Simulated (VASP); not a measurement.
# Li8Nb8O25 (a cell with a defect) in VASP: a series of runs

Li8Nb8O25 (a cell with a defect) is run at these levels: PBE, r2SCAN; tasks: single point.

Everything below comes from runs of VASP 6.6.1. Logs are shortened: lines on timing, memory, paths and dates and some standing lists are left out, and cuts for length are marked.

## 1. The cell of the first run

The cell holds a defect, 41 atoms: a = 5.550 Å, b = 11.101 Å, c = 11.101 Å, α = 55.75°, β = 55.75°, γ = 55.75°.

## 2. Single point, PBE

File INCAR:

```
SYSTEM = Li8Nb8O25
PREC = Accurate
ENCUT = 520
EDIFF = 1E-7
ISMEAR = 0
SIGMA = 0.01
LREAL = Auto
LASPH = .True.
NELM = 60
ALGO = Normal
ISIF = 2
LWAVE = .False.
LCHARG = .True.
GGA = PE
LELF = .True.
LVHAR = .True.
NBANDS = 165
```

File KPOINTS:

```
Automatic mesh
0
Gamma
  1 1 1
  0.25 0.25 0.25
```

File POSCAR:

```
Li8Nb8O25
1.0
    2.5949501400      1.4981951600      4.6722232500
   -5.1899002700      2.9963903200      9.3444465000
    0.0000000000     -5.9927806400      9.3444465000
Li Nb O
8 8 25
Direct
    0.7834920766      0.3325101861      0.3548541531
    0.2139182077      0.1165677375      0.1080643639
    0.7075973711      0.3589699757      0.8632143513
    0.2075565898      0.1123174338      0.6077752344
    0.6998700743      0.8631606394      0.3627770213
    0.2183726640      0.6088205453      0.1067136508
    0.7141895601      0.8626656772      0.8615621574
    0.2827502816      0.6347582360      0.6214592896
    1.0016518642      0.4974007922      0.4990883775
    0.5022580075      0.2492923946      0.2498533070
    0.9950679681      0.5079203551      0.9956390223
    0.4842159886      0.2525514753      0.7534619834
    0.9883934831      1.0043950398      0.5040093096
    0.5019081366      0.7571980327      0.2438553040
    1.0022511956      1.0010091568      0.9961704106
    0.4929191118      0.7525690888      0.7491922323
    0.2672326039      0.3176427208      0.4447773080
    0.6508497709      0.4440073540      0.1282196855
    0.8876296343      0.1448911358      0.3198452025
    0.3865770135      0.0733641533      0.3897039501
    0.7851968310      0.1868809458      0.0732689786
    0.1540607439      0.3881401237      0.1871885050
    0.2839544394      0.3242010110      0.9384206275
    0.6480457753      0.4405819197      0.6384264844
    0.8914476744      0.1348945617      0.8206823916
    0.3885497604      0.0681402079      0.8924936850
    0.7744794382      0.1952232419      0.5724669634
    0.1317774855      0.3778705457      0.6998759378
    0.2847579897      0.8356114214      0.4373926750
    0.6401376519      0.9414368365      0.1359728948
    0.8854907960      0.6366097326      0.3219533413
    0.2874336072      0.6052953814      0.4507876119
    0.7906605301      0.7007162470      0.0593039395
    0.1397550324      0.8817656222      0.1987130577
    0.2820535292      0.8194589394      0.9467017851
    0.6353177354      0.9450034555      0.6364015907
    0.8973821317      0.6415900689      0.8123151854
    0.3910911044      0.5703592920      0.8889485952
    0.7152797554      0.6969112460      0.5762916129
    0.1258405156      0.8922657438      0.6983021722
    0.4920293498      0.5400756724      0.3276004514
```

Potentials or basis: VASP PAW PBE potentials, release 64 (Li_sv, Nb_sv, O).

Started as:

```sh
cat potpaw_PBE.64/Li_sv/POTCAR potpaw_PBE.64/Nb_sv/POTCAR potpaw_PBE.64/O/POTCAR > POTCAR
mpirun -np 1 vasp_std > vasp.out
```

OUTCAR:

```text
SYSTEM = Li8Nb8O25
   PREC = Accurate
   ENCUT = 520
   EDIFF = 1E-7
   ISMEAR = 0
   LREAL = Auto
   LASPH = .True.
   NELM = 60
   ISIF = 2
   GGA = PE

 ion  position               nearest neighbor table
   1  0.783  0.333  0.355-  41 1.89  22 1.98  27 1.99  19 2.03  13 2.82
   2  0.214  0.117  0.108-  19 2.07  23 2.08  30 2.11  21 2.24  26 2.28
   3  0.708  0.359  0.863-  28 2.05  38 2.06  21 2.11  23 2.20  24 2.28
   4  0.208  0.112  0.608-  17 2.03  25 2.06  36 2.10  27 2.22  20 2.24  40 2.27
   5  0.700  0.863  0.363-  39 2.04  20 2.05  29 2.11  34 2.11
   6  0.218  0.609  0.107-  35 2.07  18 2.09  31 2.11  33 2.24  38 2.24  22 2.26
   7  0.714  0.863  0.862-  33 1.99  40 2.03  26 2.03  35 2.26
   8  0.283  0.635  0.621-  24 1.96  37 1.99  29 2.01  32 2.08
   9  0.002  0.497  0.499-  24 1.88  31 1.89  17 1.89  28 2.16  32 2.17  39 2.19  41 2.42
  10  0.502  0.249  0.250-  20 1.87  22 1.88  21 1.90  17 2.13  19 2.14  18 2.15
  11  0.995  0.508  0.996-  18 1.87  37 1.89  23 1.94  33 2.11  38 2.14  22 2.16
  12  0.484  0.253  0.753-  28 1.85  26 1.90  27 1.92  23 2.09  24 2.15  25 2.20
  13  0.988  0.004  0.504-  29 1.87  36 1.89  19 1.91  27 2.11  40 2.13  20 2.18   1 2.82
  14  0.502  0.757  0.244-  34 1.85  33 1.94  30 2.04  41 2.06  32 2.09  31 2.15  29 2.20
  15  0.002  0.001  0.996-  25 1.86  35 1.88  30 1.93  21 2.11  26 2.13  34 2.20
  16  0.493  0.753  0.749-  39 1.84  38 1.89  40 1.90  36 2.13  35 2.17  37 2.18
  17  0.267  0.318  0.445-   9 1.89   4 2.03  10 2.13
  18  0.651  0.444  0.128-  11 1.87   6 2.09  10 2.15
  19  0.888  0.145  0.320-  13 1.91   1 2.03   2 2.07  10 2.14
  20  0.387  0.073  0.390-  10 1.87   5 2.05  13 2.18   4 2.24
  21  0.785  0.187  0.073-  10 1.90   3 2.11  15 2.11   2 2.24
  22  0.154  0.388  0.187-  10 1.88   1 1.98  11 2.16   6 2.26
  23  0.284  0.324  0.938-  11 1.94   2 2.08  12 2.09   3 2.20
  24  0.648  0.441  0.638-   9 1.88   8 1.96  12 2.15   3 2.28
  25  0.891  0.135  0.821-  15 1.86   4 2.06  12 2.20
  26  0.389  0.068  0.892-  12 1.90   7 2.03  15 2.13   2 2.28
  27  0.774  0.195  0.572-  12 1.92   1 1.99  13 2.11   4 2.22
  28  0.132  0.378  0.700-  12 1.85   3 2.05   9 2.16
  29  0.285  0.836  0.437-  13 1.87   8 2.01   5 2.11  14 2.20
  30  0.640  0.941  0.136-  15 1.93  14 2.04   2 2.11
  31  0.885  0.637  0.322-   9 1.89   6 2.11  14 2.15
  32  0.287  0.605  0.451-  41 1.46   8 2.08  14 2.09   9 2.17
  33  0.791  0.701  0.059-  14 1.94   7 1.99  11 2.11   6 2.24
  34  0.140  0.882  0.199-  14 1.85   5 2.11  15 2.20
  35  0.282  0.819  0.947-  15 1.88   6 2.07  16 2.17   7 2.26
  36  0.635  0.945  0.636-  13 1.89   4 2.10  16 2.13
  37  0.897  0.642  0.812-  11 1.89   8 1.99  16 2.18
  38  0.391  0.570  0.889-  16 1.89   3 2.06  11 2.14   6 2.24
  39  0.715  0.697  0.576-  16 1.84   5 2.04   9 2.19
  40  0.126  0.892  0.698-  16 1.90   7 2.03  13 2.13   4 2.27
  41  0.492  0.540  0.328-  32 1.46   1 1.89  14 2.06   9 2.42

  LATTYP: Found a base centered monoclinic cell.
 ALAT       =    15.1977748256
 B/A-ratio  =     0.6829815986
 C/A-ratio  =     0.3652177898
 COS(beta)  =    -0.0918250328

  Lattice vectors:

 A1 = (   7.7848504100,  -1.4981951600,  -4.6722232500)
 A2 = (   2.5949501400,   7.4909758000,  -4.6722232500)
 A3 = (   2.5949501400,   1.4981951600,   4.6722232500)

Analysis of symmetry for initial positions (statically):
=====================================================================
 Subroutine PRICEL returns:
 Original cell was already a primitive cell.

 Routine SETGRP: Setting up the symmetry group for a
 base centered monoclinic supercell.

 Subroutine GETGRP returns: Found  1 space group operations
 (whereof  1 operations were pure point group operations)
 out of a pool of  4 trial point group operations.

The static configuration has the point symmetry C_1 .

Analysis of symmetry for dynamics (positions and initial velocities):
=====================================================================
 Subroutine PRICEL returns:
 Original cell was already a primitive cell.

 Routine SETGRP: Setting up the symmetry group for a
 base centered monoclinic supercell.

 Subroutine GETGRP returns: Found  1 space group operations
 (whereof  1 operations were pure point group operations)
 out of a pool of  4 trial point group operations.

The dynamic configuration has the point symmetry C_1 .

 Subroutine INISYM returns: Found  1 space group operations
 (whereof  1 operations are pure point group operations),
 and found     1 'primitive' translations

----------------------------------------------------------------------------------------

                                     Primitive cell

  volume of cell :     435.9455

  direct lattice vectors                    reciprocal lattice vectors
     2.594950140  1.498195160  4.672223250     0.192681930  0.111244964  0.071343623
    -5.189900270  2.996390320  9.344446500    -0.096340965  0.055622482  0.035671811
     0.000000000 -5.992780640  9.344446500     0.000000000 -0.111244964  0.035671811

  length of vectors
     5.550497731 11.100995458 11.100995459     0.233648626  0.116824313  0.116824313

  position of ions in fractional coordinates (direct lattice)
     0.783492077  0.332510186  0.354854153
     0.213918208  0.116567737  0.108064364
     0.707597371  0.358969976  0.863214351
     0.207556590  0.112317434  0.607775234
     0.699870074  0.863160639  0.362777021
     0.218372664  0.608820545  0.106713651
[... 33 lines left out ...]
     0.125840516  0.892265744  0.698302172
     0.492029350  0.540075672  0.327600451

  ion indices of the primitive-cell ions
   primitive index   ion index
                 1           1
                 2           2
                 3           3
                 4           4
                 5           5
                 6           6
[... 33 lines left out ...]
                40          40
                41          41

----------------------------------------------------------------------------------------

 KPOINTS: Automatic mesh

Automatic generation of k-mesh.
 Grid dimensions read from file:
 generate k-points for:    1    1    1

 Generating k-lattice:

  Cartesian coordinates                     Fractional coordinates (reciprocal lattice)
     0.192681930  0.111244964  0.071343623     1.000000000 -0.000000000 -0.000000000
    -0.096340965  0.055622482  0.035671811    -0.000000000  1.000000000  0.000000000
     0.000000000 -0.111244964  0.035671811     0.000000000  0.000000000  1.000000000

  Length of vectors
     0.233648626  0.116824313  0.116824313

  Shift w.r.t. Gamma in fractional coordinates (k-lattice)
     0.250000000  0.250000000  0.250000000

 Subroutine IBZKPT returns following result:
 ===========================================

 Found      1 irreducible k-points:

 Following reciprocal coordinates:
            Coordinates               Weight
  0.250000  0.250000  0.250000      2.000000
   k-points           NKPTS =      1   k-points in BZ     NKDIM =      1   number of bands    NBANDS=    165
   number of dos      NEDOS =    301   number of ions     NIONS =     41
   total plane-waves  NPLWV = 296352
   dimension x,y,z NGX =    42 NGY =   84 NGZ =   84
   dimension x,y,z NGXF=    84 NGYF=  168 NGZF=  168
   ions per type =               8   8  25
   NGX,Y,Z   is equivalent  to a cutoff of  12.58, 12.58, 12.58 a.u.
   NGXF,Y,Z  is equivalent  to a cutoff of  25.16, 25.16, 25.16 a.u.
 SYSTEM =  Li8Nb8O25
   PREC   = accura    normal or accurate (medium, high low for compatibility)
   ISTART =      0    job   : 0-new  1-cont  2-samecut
   ICHARG =      2    charge: 1-file 2-atom 10-const
   ISPIN  =      1    spin polarized calculation?
   LNONCOLLINEAR =      F non collinear calculations
   LSORBIT =      F    spin-orbit coupling
   LASPH  =      T    aspherical Exc in radial PAW
   ENCUT  =  520.0 eV  38.22 Ry    6.18 a.u.  10.32 20.64 20.64*2*pi/ulx,y,z
   NELM   =     60;   NELMIN=  2; NELMDL= -5     # of ELM steps
   EDIFF  = 0.1E-06   stopping-criterion for ELM
   LREAL  =      T    real-space projection
   EDIFFG = 0.1E-05   stopping-criterion for IOM
   NSW    =      0    number of steps for IOM
   IBRION =     -1    ionic relax: 0-MD 1-quasi-New 2-CG
   NFREE  =      0    steps in history (QN), initial steepest desc. (CG)
   ISIF   =      2    stress and relaxation
   ISYM   =      2    0-nonsym 1-usesym 2-fastsym
   POTIM  = 0.5000    time-step for ionic-motion
   TEBEG  =    0.0;   TEEND  =   0.0 temperature during run
   PSTRESS=    0.0 pullay stress
   NELECT =     278.0000    total number of electrons
   NUPDOWN=      -1.0000    fix difference up-down
   EMIN   =  10.00;   EMAX   =-10.00  energy-range for DOS
   EFERMI =   0.00;   METHOD = LEGACY
   ISMEAR =     0;   SIGMA  =   0.01  broadening in eV -4-tet -1-fermi 0-gaus
   EFERMI_NEDOS =   21; number of points for ismear=-14 and -15
   IALGO  =     38    algorithm
   IMIX   =      4    mixing-type and parameters
     AMIX     =   0.40;   BMIX     =  1.00
     AMIX_MAG =   1.60;   BMIX_MAG =  1.00
  volume/ion in A,a.u.               =      10.63        71.75
  Fermi-wavevector in a.u.,A,eV,Ry     =   1.409113  2.662837 27.015704  1.985598
  Thomas-Fermi vector in A             =   2.531202
   LORBIT       =      0    0 simple, 1 ext, 2 COOP (PROOUT), +10 PAW based schemes
   GGA     = PE    functional components
   LHFCALC =     F    Hartree Fock is set to
   AEXX    =    0.0000 exact exchange contribution
   IVDW    =     0    specifies the selected vdW correction
   LEPSILON=     F    determine dielectric tensor
   LRPA    =     F    only Hartree local field effects (RPA)
 non-spin polarized calculation
 Gauss-broadening in eV      SIGMA  =   0.01
  energy-cutoff  :      520.00
  volume of cell :      435.95
 maximum number of plane-waves:     11741
 NGX is ok and might be reduce to    42
   NGX = 21   NGY = 41   NGZ = 41

 number of electron     278.0000001 magnetization

 Free energy of the ion-electron system (eV)
  ---------------------------------------------------
  ext. energy  EPLUGINS =         0.00000000
  ---------------------------------------------------
  free energy    TOTEN  =      -323.49045776 eV

  energy without entropy =     -323.49045776  energy(sigma->0) =     -323.49045776

 E-fermi :   3.9837     XC(G=0): -10.7723

 val. band max:        3.8837480757   @ k =   0.2500   0.2500   0.2500
 cond. band min:       6.9933162721   @ k =   0.2500   0.2500   0.2500
 fundamental gap:      3.1095681964
 Fermi energy:         3.9837152031

 k-point     1 :       0.2500    0.2500    0.2500
  band No.  band energies     occupation
      1     -50.9156      2.00000
      2     -50.8089      2.00000
      3     -50.7691      2.00000
      4     -50.7574      2.00000
      5     -50.7468      2.00000
      6     -50.7146      2.00000
[... 143 lines left out ...]
    150       7.9637      0.00000
    151       8.0709      0.00000
 [bands above 151 left out]

------------------------ aborting loop because EDIFF is reached ----------------------------------------

  FORCE on cell =-STRESS in cart. coord.  units (eV):
  Direction    XX          YY          ZZ          XY          YZ          ZX
  --------------------------------------------------------------------------------------
  -------------------------------------------------------------------------------------
  Total        6.7341408      6.2673419      2.6475111     -0.3020092      0.7508747     -1.2034754
  in kB       24.7491644     23.0335955      9.7300739     -1.1099375      2.7595980     -4.4229859
  external PRESSURE =      19.1709446 kB  Pullay stress =       0.0000000 kB

 VOLUME and BASIS-vectors are now :
 -----------------------------------------------------------------------------
  energy-cutoff  :      520.00
  volume of cell :      435.95
      direct lattice vectors                 reciprocal lattice vectors
     2.594950140  1.498195160  4.672223250     0.192681930  0.111244964  0.071343623
    -5.189900270  2.996390320  9.344446500    -0.096340965  0.055622482  0.035671811
     0.000000000 -5.992780640  9.344446500     0.000000000 -0.111244964  0.035671811

 POSITION                                       TOTAL-FORCE (eV/Angst)
 -----------------------------------------------------------------------------------
      0.30743      0.04359     10.08369         0.009397     -0.001417     -0.008427
     -0.04987      0.02217      3.09854         0.006945      0.002531     -0.002649
     -0.02684     -3.03732     14.72669         0.001136      0.001249     -0.009692
     -0.04432     -2.99476      7.69862        -0.000752     -0.001069     -0.004959
     -2.66359      1.46087     14.72566         0.008631      0.007349     -0.003093
     -2.59305      1.51192      7.70656        -0.000898     -0.000479     -0.001093
[... 33 lines left out ...]
     -4.30422     -1.32266     15.45093         0.002445      0.009105     -0.020088
     -1.52615      0.39220     10.40682         0.157803      0.153457     -0.153950
 -----------------------------------------------------------------------------------
    total drift:                               -0.002138      0.008073     -0.006335

  FREE ENERGIE OF THE ION-ELECTRON SYSTEM (eV)
  ---------------------------------------------------
  free  energy   TOTEN  =      -323.4904577591 eV

  energy  without entropy=     -323.4904577591  energy(sigma->0) =     -323.49045776
```

Wall time 3.7 min (1 thread of Intel Xeon Platinum 8488C (Sapphire Rapids), shared host); peak memory 0.63 GiB.

What came out:

```yaml
Free_energy: -323.4905 eV
Largest_force: 0.274 eV/Å
Band_gap_on_the_k_mesh: 3.11 eV
```

Forces on the atoms (eV/Å):
```
Li   0.009 -0.001 -0.008
Li   0.007  0.003 -0.003
Li   0.001  0.001 -0.010
Li  -0.001 -0.001 -0.005
Li   0.009  0.007 -0.003
Li  -0.001  0.000 -0.001
Li   0.002 -0.001 -0.003
Li   0.006  0.003 -0.006
Nb  -0.007 -0.016  0.036
Nb   0.005 -0.004  0.051
Nb   0.011 -0.015  0.013
Nb   0.023  0.033  0.061
Nb  -0.001  0.004  0.028
Nb  -0.012  0.020  0.051
Nb   0.022  0.005  0.041
Nb  -0.005 -0.017  0.043
O    0.005  0.001 -0.025
O    0.021  0.015 -0.012
O   -0.003 -0.001 -0.019
O   -0.008  0.001 -0.012
O   -0.001 -0.004 -0.004
O    0.000  0.030 -0.019
O   -0.029  0.001 -0.001
O    0.021 -0.006 -0.018
O   -0.001 -0.005 -0.011
O   -0.010 -0.020 -0.030
O    0.001 -0.025  0.004
O   -0.011  0.012 -0.008
O   -0.028  0.009  0.018
O    0.001 -0.016 -0.013
O   -0.006 -0.008 -0.019
O   -0.168 -0.169  0.136
O    0.005 -0.010 -0.010
O   -0.011  0.017 -0.022
O   -0.008  0.023 -0.004
O    0.018 -0.013 -0.002
O   -0.022 -0.007 -0.015
O   -0.003 -0.001 -0.011
O    0.009 -0.007 -0.013
O    0.002  0.009 -0.020
O    0.158  0.153 -0.154
```

Levels at points of the mesh, in eV from the valence-band top:
```
           k point  band 137  band 138  band 139  band 140  band 141  band 142
(0.25, 0.25, 0.25)     -0.47     -0.31      0.00      3.11      3.23      3.28
```

Caveat: the k points lie up to 1.14 Å⁻¹ apart, too coarse for converged energies, forces and pressures; the cutoff is under 1.25 times the usual one of these potentials, so pressure, stress and relaxed cells hold a basis-set (Pulay) error.

[end of part 1 of 2]
